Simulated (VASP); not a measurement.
# Sb in VASP: further runs, part 2 of 2

VASP 6.6.1.

### 3 Single point, LDA

Input file INCAR:

```
SYSTEM = Sb
ALGO = Normal
EDIFF = 1E-6
ENCUT = 400
GGA = CA
GGA_COMPAT = .False.
ISIF = 2
ISMEAR = -1
LASPH = .True.
LCHARG = .False.
LREAL = .False.
LWAVE = .False.
NBANDS = 14
NELM = 120
NELMDL = -8
PREC = Accurate
SIGMA = 0.05
```

Input file KPOINTS:

```
k-points
0
Gamma
  14 14 1
  0 0 0
```

Input file POSCAR:

```
Sb
1.0
    3.3135280279      0.0000000000      0.0000000000
   -1.6567640140      2.8695994483      0.0000000000
    0.0000000000      0.0000000000     21.4110000000
Sb
3
Direct
    0.1666666667      0.3333333333      0.3755230038
    0.5000000000      1.0000000000      0.4999999930
    0.8333333333      0.6666666667      0.6244770028
```

Potentials or basis: VASP PAW LDA potentials, release 64 (Sb).

Command:

```
$ cat potpaw_LDA.64/Sb/POTCAR > POTCAR
$ mpirun -np 1 vasp_std > vasp.out
```

OUTCAR:

```text
SYSTEM = Sb
   EDIFF = 1E-6
   ENCUT = 400
   GGA = CA
   ISIF = 2
   ISMEAR = -1
   LASPH = .True.
   LREAL = .False.
   NELM = 120
   NELMDL = -8
   PREC = Accurate

 ion  position               nearest neighbor table
   1  0.167  0.333  0.376-   2 3.28   2 3.28   2 3.28
   2  0.500  0.000  0.500-   1 3.28   1 3.28   1 3.28   3 3.28   3 3.28   3 3.28
   3  0.833  0.667  0.624-   2 3.28   2 3.28   2 3.28

  LATTYP: Found a hexagonal cell.
 ALAT       =     3.3135280279
 C/A-ratio  =     6.4616927395

  Lattice vectors:

 A1 = (   3.3135280279,   0.0000000000,   0.0000000000)
 A2 = (  -1.6567640140,   2.8695994483,   0.0000000000)
 A3 = (   0.0000000000,   0.0000000000,  21.4110000000)

Analysis of symmetry for initial positions (statically):
=====================================================================
 Subroutine PRICEL returns:
 Original cell was already a primitive cell.

 Routine SETGRP: Setting up the symmetry group for a
 hexagonal supercell.

 Subroutine GETGRP returns: Found 12 space group operations
 (whereof  4 operations were pure point group operations)
 out of a pool of 24 trial point group operations.

The static configuration has the point symmetry C_2h.
 The point group associated with its full space group is D_3d.

Analysis of symmetry for dynamics (positions and initial velocities):
=====================================================================
 Subroutine PRICEL returns:
 Original cell was already a primitive cell.

 Routine SETGRP: Setting up the symmetry group for a
 hexagonal supercell.

 Subroutine GETGRP returns: Found 12 space group operations
 (whereof  4 operations were pure point group operations)
 out of a pool of 24 trial point group operations.

The dynamic configuration has the point symmetry C_2h.
 The point group associated with its full space group is D_3d.

 Subroutine INISYM returns: Found 12 space group operations
 (whereof  4 operations are pure point group operations),
 and found     1 'primitive' translations

----------------------------------------------------------------------------------------

                                     Primitive cell

  volume of cell :     203.5865

  direct lattice vectors                    reciprocal lattice vectors
     3.313528028  0.000000000  0.000000000     0.301793132  0.174240346  0.000000000
    -1.656764014  2.869599448  0.000000000     0.000000000  0.348480691  0.000000000
     0.000000000  0.000000000 21.411000000     0.000000000  0.000000000  0.046704965

  length of vectors
     3.313528028  3.313528028 21.411000000     0.348480691  0.348480691  0.046704965

  position of ions in fractional coordinates (direct lattice)
     0.166666667  0.333333333  0.375523004
     0.500000000  0.000000000  0.499999993
     0.833333333  0.666666667  0.624477003

  ion indices of the primitive-cell ions
   primitive index   ion index
                 1           1
                 2           2
                 3           3

----------------------------------------------------------------------------------------

 KPOINTS: k-points

[... 47 lines left out ...]
  0.357143  0.285714  0.000000      6.000000
   k-points           NKPTS =     24   k-points in BZ     NKDIM =     24   number of bands    NBANDS=     14
   number of dos      NEDOS =    301   number of ions     NIONS =      3
   total plane-waves  NPLWV =  80640
   dimension x,y,z NGX =    24 NGY =   24 NGZ =  140
   dimension x,y,z NGXF=    48 NGYF=   48 NGZF=  280
   ions per type =               3
   NGX,Y,Z   is equivalent  to a cutoff of  12.04, 12.04, 10.87 a.u.
   NGXF,Y,Z  is equivalent  to a cutoff of  24.08, 24.08, 21.74 a.u.
 SYSTEM =  Sb
   PREC   = accura    normal or accurate (medium, high low for compatibility)
   ISTART =      0    job   : 0-new  1-cont  2-samecut
   ICHARG =      2    charge: 1-file 2-atom 10-const
   ISPIN  =      1    spin polarized calculation?
   LNONCOLLINEAR =      F non collinear calculations
   LSORBIT =      F    spin-orbit coupling
   LASPH  =      T    aspherical Exc in radial PAW
   ENCUT  =  400.0 eV  29.40 Ry    5.42 a.u.   5.40  5.40 34.92*2*pi/ulx,y,z
   NELM   =    120;   NELMIN=  2; NELMDL= -8     # of ELM steps
   EDIFF  = 0.1E-05   stopping-criterion for ELM
   LREAL  =      F    real-space projection
   EDIFFG = 0.1E-04   stopping-criterion for IOM
   NSW    =      0    number of steps for IOM
   IBRION =     -1    ionic relax: 0-MD 1-quasi-New 2-CG
   NFREE  =      0    steps in history (QN), initial steepest desc. (CG)
   ISIF   =      2    stress and relaxation
   ISYM   =      2    0-nonsym 1-usesym 2-fastsym
   POTIM  = 0.5000    time-step for ionic-motion
   TEBEG  =    0.0;   TEEND  =   0.0 temperature during run
   PSTRESS=    0.0 pullay stress
   NELECT =      15.0000    total number of electrons
   NUPDOWN=      -1.0000    fix difference up-down
   EMIN   =  10.00;   EMAX   =-10.00  energy-range for DOS
   EFERMI =   0.00;   METHOD = LEGACY
   ISMEAR =    -1;   SIGMA  =   0.05  broadening in eV -4-tet -1-fermi 0-gaus
   EFERMI_NEDOS =   21; number of points for ismear=-14 and -15
   IALGO  =     38    algorithm
   IMIX   =      4    mixing-type and parameters
     AMIX     =   0.40;   BMIX     =  1.00
     AMIX_MAG =   1.60;   BMIX_MAG =  1.00
  volume/ion in A,a.u.               =      67.86       457.96
  Fermi-wavevector in a.u.,A,eV,Ry     =   0.686313  1.296944  6.408693  0.471026
  Thomas-Fermi vector in A             =   1.766506
   LORBIT       =      0    0 simple, 1 ext, 2 COOP (PROOUT), +10 PAW based schemes
   GGA     = CA    functional components
   LHFCALC =     F    Hartree Fock is set to
   AEXX    =    0.0000 exact exchange contribution
   IVDW    =     0    specifies the selected vdW correction
   LEPSILON=     F    determine dielectric tensor
   LRPA    =     F    only Hartree local field effects (RPA)
 non-spin polarized calculation
  energy-cutoff  :      400.00
  volume of cell :      203.59
 maximum number of plane-waves:      3777
 NGX is ok and might be reduce to    24

 number of electron      15.0000000 magnetization

 Free energy of the ion-electron system (eV)
  ---------------------------------------------------
  ext. energy  EPLUGINS =         0.00000000
  ---------------------------------------------------
  free energy    TOTEN  =       -13.01614721 eV

  energy without entropy =      -12.99392377  energy(sigma->0) =      -13.00503549

 E-fermi :   0.6550     XC(G=0):  -4.7617

 val. band max:        0.6419915765   @ k =   0.2857   0.2143   0.0000
 cond. band min:       0.7372500974   @ k =   0.2857   0.0714   0.0000
 fundamental gap:      0.0952585208
 Fermi energy:         0.6550444698

 k-point     1 :       0.0000    0.0000    0.0000
  band No.  band energies     occupation
      1     -12.3920      2.00000
      2     -11.0150      2.00000
      3      -9.3910      2.00000
      4      -4.1675      2.00000
      5      -1.1011      2.00000
      6       2.3506      0.00000
      7       4.5462      0.00000
      8       4.5684      0.00000
      9       4.5684      0.00000
     10       5.2212      0.00000
     11       5.4380      0.00000
     12       5.4380      0.00000
     13       5.6888      0.00000
     14       6.0397      0.00000
[... 377 lines left out ...]
      1      -7.7777      2.00000
      2      -7.2486      2.00000
      3      -7.0409      2.00000
      4      -3.7734      2.00000
      5      -3.1991      2.00000
      6      -3.0979      2.00000
      7      -2.0990      2.00000
      8      -1.7828      2.00000
      9      -1.0542      2.00000
     10       1.3211      0.00000
     11       1.4493      0.00000
     12       2.1506      0.00000
     13       6.2678      0.00000
     14       6.3315      0.00000

------------------------ aborting loop because EDIFF is reached ----------------------------------------

  FORCE on cell =-STRESS in cart. coord.  units (eV):
  Direction    XX          YY          ZZ          XY          YZ          ZX
  --------------------------------------------------------------------------------------
  -------------------------------------------------------------------------------------
  Total       -1.7077323     -1.7077323      0.0635008      0.0000000      0.0000000      0.0000000
  in kB      -13.4394502    -13.4394502      0.4997361      0.0000000      0.0000000      0.0000000
  external PRESSURE =      -8.7930548 kB  Pullay stress =       0.0000000 kB

 VOLUME and BASIS-vectors are now :
 -----------------------------------------------------------------------------
  energy-cutoff  :      400.00
  volume of cell :      203.59
      direct lattice vectors                 reciprocal lattice vectors
     3.313528028  0.000000000  0.000000000     0.301793132  0.174240346  0.000000000
    -1.656764014  2.869599448  0.000000000     0.000000000  0.348480691  0.000000000
     0.000000000  0.000000000 21.411000000     0.000000000  0.000000000  0.046704965

 POSITION                                       TOTAL-FORCE (eV/Angst)
 -----------------------------------------------------------------------------------
      0.00000      0.95653      8.04032        -0.000000     -0.000000     -0.013290
      1.65676      0.00000     10.70550         0.000000      0.000000      0.000000
      1.65676      1.91307     13.37068         0.000000      0.000000      0.013290
 -----------------------------------------------------------------------------------
    total drift:                               -0.000000      0.000000      0.000046

  FREE ENERGIE OF THE ION-ELECTRON SYSTEM (eV)
  ---------------------------------------------------
  free  energy   TOTEN  =       -13.0161472050 eV

  energy  without entropy=      -12.9939237746  energy(sigma->0) =      -13.00503549
```

Wall time 62 s (1 thread of Intel Xeon (Emerald Rapids), shared host); peak memory 0.21 GiB.

Results:

- Free energy: -13.0161 eV
- Largest force: 0.013 eV/Å
- Band gap on the k mesh: zero (an odd number of electrons rules out a gap without spin polarisation)

Forces on the atoms (eV/Å):
```
Sb   0.000  0.000 -0.013
Sb   0.000  0.000  0.000
Sb   0.000  0.000  0.013
```

Levels at points of the mesh, in eV from the Fermi level:
```
           k point  band 3  band 4  band 5  band 6  band 7  band 8  band 9  band 10  band 11  band 12
(0.00, 0.00, 0.00)  -10.05   -4.82   -1.76    1.70    3.89    3.91    3.91     4.57     4.78     4.78
(0.50, 0.00, 0.00)   -7.85   -5.57   -4.40   -4.15   -0.53   -0.41    0.63     1.96     1.99     3.26
```

Caveat: there is no dipole correction, which matters where the two faces differ; spin-orbit coupling is left out, which moves the levels of the heavy elements; an odd number of electrons without spin polarisation forces a metal; a magnetic or distorted state may lie lower.

The gap in the log of VASP goes by the Fermi energy; the results here count the filled bands.